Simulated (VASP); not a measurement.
# Rh (Fm-3m) in VASP: single point with LDA

Aim: the single point of Rh with LDA.

Program: VASP 6.6.1. These are calculated values, not measurements. Logs are shortened: lines on timing, memory, paths and dates and some standing lists are left out, and cuts for length are marked.

### Step 1. The cell of the first run

The structure is cubic, space group Fm-3m (No. 225). Conventional cell: a = 3.796 Å, b = 3.796 Å, c = 3.796 Å, α = 90.00°, β = 90.00°, γ = 90.00°. Rh (site symmetry m-3m) has 12 Rh at 2.68 Å within 3.5 Å.

### Step 2. Single point, LDA, collinear spin, zero start

INCAR reads:

```
SYSTEM = Rh
PREC = Accurate ; ENCUT = 500
EDIFF = 1E-6 ; ISMEAR = -1
SIGMA = 0.001 ; LREAL = .FALSE.
LASPH = .TRUE. ; NELM = 200
ALGO = Normal ; ISIF = 2
LWAVE = .FALSE. ; LCHARG = .FALSE.
ISPIN = 2 ; MAGMOM = 0
LORBIT = 11 ; NUPDOWN = 0.0
LMAXMIX = 4 ; NBANDS = 18
GGA_COMPAT = .FALSE.
```

KPOINTS reads:

```
regular mesh
0
G
  15 15 15
  0 0 0
```

POSCAR reads:

```
Rh
1.0
    0.0000000000      1.8978500000      1.8978500000
    1.8978500000      0.0000000000      1.8978500000
    1.8978500000      1.8978500000      0.0000000000
Rh
1
Direct
    0.0000000000      0.0000000000      0.0000000000
```

Potentials or basis: VASP PAW LDA potentials, release 64 (Rh_pv).

Launch:

```console
> cat potpaw_LDA.64/Rh_pv/POTCAR > POTCAR
> mpirun -np 1 vasp_std > vasp.out
```

OUTCAR:

```text
SYSTEM = Rh
   PREC = Accurate
   ENCUT = 500
   EDIFF = 1E-6
   ISMEAR = -1
   LREAL = .FALSE.
   LASPH = .TRUE.
   NELM = 200
   ISIF = 2
   ISPIN = 2
   LORBIT = 11
   NUPDOWN = 0.0

 ion  position               nearest neighbor table
   1  0.000  0.000  0.000-

  LATTYP: Found a face centered cubic cell.
 ALAT       =     3.7957000000

  Lattice vectors:

 A1 = (   0.0000000000,   1.8978500000,   1.8978500000)
 A2 = (   1.8978500000,   0.0000000000,   1.8978500000)
 A3 = (   1.8978500000,   1.8978500000,   0.0000000000)

Analysis of symmetry for initial positions (statically):
=====================================================================
 Subroutine PRICEL returns:
 Original cell was already a primitive cell.

 Routine SETGRP: Setting up the symmetry group for a
 face centered cubic supercell.

 Subroutine GETGRP returns: Found 48 space group operations
 (whereof 48 operations were pure point group operations)
 out of a pool of 48 trial point group operations.

The static configuration has the point symmetry O_h .

Analysis of symmetry for dynamics (positions and initial velocities):
=====================================================================
 Subroutine PRICEL returns:
 Original cell was already a primitive cell.

 Routine SETGRP: Setting up the symmetry group for a
 face centered cubic supercell.

 Subroutine GETGRP returns: Found 48 space group operations
 (whereof 48 operations were pure point group operations)
 out of a pool of 48 trial point group operations.

The dynamic configuration has the point symmetry O_h .

Analysis of structural, dynamic, and magnetic symmetry:
=====================================================================
 Subroutine PRICEL returns:
 Original cell was already a primitive cell.

 Routine SETGRP: Setting up the symmetry group for a
 face centered cubic supercell.

 Subroutine GETGRP returns: Found 48 space group operations
 (whereof 48 operations were pure point group operations)
 out of a pool of 48 trial point group operations.

The overall configuration has the point symmetry O_h .

 Subroutine INISYM returns: Found 48 space group operations
 (whereof 48 operations are pure point group operations),
 and found     1 'primitive' translations

----------------------------------------------------------------------------------------

                                     Primitive cell

  volume of cell :      13.6715

  direct lattice vectors                    reciprocal lattice vectors
     0.000000000  1.897850000  1.897850000    -0.263456016  0.263456016  0.263456016
     1.897850000  0.000000000  1.897850000     0.263456016 -0.263456016  0.263456016
     1.897850000  1.897850000  0.000000000     0.263456016  0.263456016 -0.263456016

  length of vectors
     2.683965209  2.683965209  2.683965209     0.456319205  0.456319205  0.456319205

  position of ions in fractional coordinates (direct lattice)
     0.000000000  0.000000000  0.000000000

  ion indices of the primitive-cell ions
   primitive index   ion index
                 1           1

----------------------------------------------------------------------------------------

 KPOINTS: regular mesh

Automatic generation of k-mesh.
 Grid dimensions read from file:
 generate k-points for:   15   15   15

 Generating k-lattice:

  Cartesian coordinates                     Fractional coordinates (reciprocal lattice)
    -0.017563734  0.017563734  0.017563734     0.066666667  0.000000000  0.000000000
     0.017563734 -0.017563734  0.017563734     0.000000000  0.066666667  0.000000000
     0.017563734  0.017563734 -0.017563734     0.000000000  0.000000000  0.066666667

  Length of vectors
     0.030421280  0.030421280  0.030421280

  Shift w.r.t. Gamma in fractional coordinates (k-lattice)
     0.000000000  0.000000000  0.000000000

 Subroutine IBZKPT returns following result:
 ===========================================

 Found    120 irreducible k-points:

 Following reciprocal coordinates:
            Coordinates               Weight
  0.000000  0.000000  0.000000      1.000000
  0.066667  0.000000  0.000000      8.000000
  0.133333  0.000000  0.000000      8.000000
  0.200000  0.000000  0.000000      8.000000
  0.266667  0.000000  0.000000      8.000000
  0.333333  0.000000  0.000000      8.000000
[... 16 lines left out ...]
  0.133333  0.133333  0.000000      6.000000
  0.200000  0.133333  0.000000     24.000000
 [... further k-points ...]
   k-points           NKPTS =    120   k-points in BZ     NKDIM =    120   number of bands    NBANDS=     18
   number of dos      NEDOS =    301   number of ions     NIONS =      1
   total plane-waves  NPLWV =   8000
   dimension x,y,z NGX =    20 NGY =   20 NGZ =   20
   dimension x,y,z NGXF=    40 NGYF=   40 NGZF=   40
   ions per type =               1
   NGX,Y,Z   is equivalent  to a cutoff of  12.39, 12.39, 12.39 a.u.
   NGXF,Y,Z  is equivalent  to a cutoff of  24.78, 24.78, 24.78 a.u.
 SYSTEM =  Rh
   PREC   = accura    normal or accurate (medium, high low for compatibility)
   ISTART =      0    job   : 0-new  1-cont  2-samecut
   ICHARG =      2    charge: 1-file 2-atom 10-const
   ISPIN  =      2    spin polarized calculation?
   LNONCOLLINEAR =      F non collinear calculations
   LSORBIT =      F    spin-orbit coupling
   LASPH  =      T    aspherical Exc in radial PAW
   ENCUT  =  500.0 eV  36.75 Ry    6.06 a.u.   4.89  4.89  4.89*2*pi/ulx,y,z
   NELM   =    200;   NELMIN=  2; NELMDL= -5     # of ELM steps
   EDIFF  = 0.1E-05   stopping-criterion for ELM
   LREAL  =      F    real-space projection
   EDIFFG = 0.1E-04   stopping-criterion for IOM
   NSW    =      0    number of steps for IOM
   IBRION =     -1    ionic relax: 0-MD 1-quasi-New 2-CG
   NFREE  =      0    steps in history (QN), initial steepest desc. (CG)
   ISIF   =      2    stress and relaxation
   ISYM   =      2    0-nonsym 1-usesym 2-fastsym
   POTIM  = 0.5000    time-step for ionic-motion
   TEBEG  =    0.0;   TEEND  =   0.0 temperature during run
   PSTRESS=    0.0 pullay stress
   NELECT =      15.0000    total number of electrons
   NUPDOWN=       0.0000    fix difference up-down
   EMIN   =  10.00;   EMAX   =-10.00  energy-range for DOS
   EFERMI =   0.00;   METHOD = LEGACY
   ISMEAR =    -1;   SIGMA  =   0.00  broadening in eV -4-tet -1-fermi 0-gaus
   EFERMI_NEDOS =   21; number of points for ismear=-14 and -15
   IALGO  =     38    algorithm
   IMIX   =      4    mixing-type and parameters
     AMIX     =   0.40;   BMIX     =  1.00
     AMIX_MAG =   1.60;   BMIX_MAG =  1.00
  volume/ion in A,a.u.               =      13.67        92.26
  Fermi-wavevector in a.u.,A,eV,Ry     =   1.688496  3.190795 38.790465  2.851019
  Thomas-Fermi vector in A             =   2.770792
   LORBIT       =     11    0 simple, 1 ext, 2 COOP (PROOUT), +10 PAW based schemes
   GGA     = CA    functional components
   LHFCALC =     F    Hartree Fock is set to
   AEXX    =    0.0000 exact exchange contribution
   IVDW    =     0    specifies the selected vdW correction
   LEPSILON=     F    determine dielectric tensor
   LRPA    =     F    only Hartree local field effects (RPA)
 spin polarized calculation
  energy-cutoff  :      500.00
  volume of cell :       13.67
 maximum number of plane-waves:       359
   NGX =  9   NGY =  9   NGZ =  9

 number of electron      15.0000007 magnetization       0.0000000

 number of electron      15.0000007 magnetization      -0.0000000

 Free energy of the ion-electron system (eV)
  ---------------------------------------------------
  ext. energy  EPLUGINS =         0.00000000
  ---------------------------------------------------
  free energy    TOTEN  =        -8.67213844 eV

  energy without entropy =       -8.67212859  energy(sigma->0) =       -8.67213351

 E-fermi :  11.8281     XC(G=0): -14.3889

 val. band max:       11.8162807603   @ k =  -0.3333   0.2000   0.0667
 cond. band min:      11.8281718273   @ k =   0.3333   0.1333   0.0000
 fundamental gap:      0.0118910670
 Fermi energy:        11.8280885053

 spin component 1

 k-point     1 :       0.0000    0.0000    0.0000
  band No.  band energies     occupation
      1     -34.3717      1.00000
      2     -34.3717      1.00000
      3     -34.3717      1.00000
      4       3.7427      1.00000
      5       8.6694      1.00000
      6       8.6694      1.00000
[... 10 lines left out ...]
     17      44.3899      0.00000
     18      44.3899      0.00000

 k-point     2 :       0.0667    0.0000    0.0000
  band No.  band energies     occupation
      1     -34.4058      1.00000
      2     -34.3763      1.00000
      3     -34.3763      1.00000
      4       3.9228      1.00000
      5       8.5899      1.00000
      6       8.7399      1.00000
[... 10 lines left out ...]
     17      43.8138      0.00000
     18      43.8138      0.00000
[... 442 lines left out ...]
 k-point    24 :       0.2000    0.1333    0.0000
  band No.  band energies     occupation
      1     -34.5883      1.00000
      2     -34.4422      1.00000
      3     -34.4358      1.00000
      4       5.1985      1.00000
      5       7.8240      1.00000
      6       9.3246      1.00000
[... 10 lines left out ...]
     17      42.6327      0.00000
     18      44.9702      0.00000

 [... further k-points ...]

 spin component 2

 k-point     1 :       0.0000    0.0000    0.0000
  band No.  band energies     occupation
      1     -34.3718      1.00000
      2     -34.3718      1.00000
      3     -34.3718      1.00000
      4       3.7427      1.00000
      5       8.6694      1.00000
      6       8.6694      1.00000
[... 10 lines left out ...]
     17      44.3899      0.00000
     18      44.3899      0.00000

 k-point     2 :       0.0667    0.0000    0.0000
  band No.  band energies     occupation
      1     -34.4058      1.00000
      2     -34.3763      1.00000
      3     -34.3763      1.00000
      4       3.9228      1.00000
      5       8.5899      1.00000
      6       8.7399      1.00000
[... 10 lines left out ...]
     17      43.8138      0.00000
     18      43.8138      0.00000
[... 442 lines left out ...]
 k-point    24 :       0.2000    0.1333    0.0000
  band No.  band energies     occupation
      1     -34.5883      1.00000
      2     -34.4422      1.00000
      3     -34.4358      1.00000
      4       5.1985      1.00000
      5       7.8241      1.00000
      6       9.3246      1.00000
[... 10 lines left out ...]
     17      42.6328      0.00000
     18      44.9702      0.00000

 [... further k-points ...]
[... 5 lines left out ...]
  --------------------------------------------------------------------------------------
  -------------------------------------------------------------------------------------
  Total       -0.7667536     -0.7667536     -0.7667536      0.0000000      0.0000000      0.0000000
  in kB      -89.8567616    -89.8567616    -89.8567616      0.0000000      0.0000000      0.0000000
  external PRESSURE =     -89.8567616 kB  Pullay stress =       0.0000000 kB

 VOLUME and BASIS-vectors are now :
 -----------------------------------------------------------------------------
  energy-cutoff  :      500.00
  volume of cell :       13.67
      direct lattice vectors                 reciprocal lattice vectors
     0.000000000  1.897850000  1.897850000    -0.263456016  0.263456016  0.263456016
     1.897850000  0.000000000  1.897850000     0.263456016 -0.263456016  0.263456016
     1.897850000  1.897850000  0.000000000     0.263456016  0.263456016 -0.263456016

 POSITION                                       TOTAL-FORCE (eV/Angst)
 -----------------------------------------------------------------------------------
      0.00000      0.00000      0.00000        -0.000000      0.000000      0.000000
 -----------------------------------------------------------------------------------
    total drift:                                0.000000     -0.000000      0.000000

  FREE ENERGIE OF THE ION-ELECTRON SYSTEM (eV)
  ---------------------------------------------------
  free  energy   TOTEN  =        -8.6721384383 eV

  energy  without entropy=       -8.6721285898  energy(sigma->0) =       -8.67213351

 total charge

# of ion       s       p       d       tot
------------------------------------------
    1        0.419   6.308   7.067  13.794

 magnetization (x)

# of ion       s       p       d       tot
------------------------------------------
    1       -0.000  -0.000   0.000   0.000
```

Run time: 41 s. Hardware: 1 thread of Intel Xeon 8481C, shared host; peak memory 0.15 GiB.

Results:

```
Free energy                                           : -8.6721 eV
Pressure                                              : -9.0 GPa
Net moment                                            : 0.00 μB per cell
Valence electrons inside the program's atomic spheres : Rh 13.79
```

Caveat: the cell stands under tension; the total moment is fixed, so each spin has its own Fermi level.
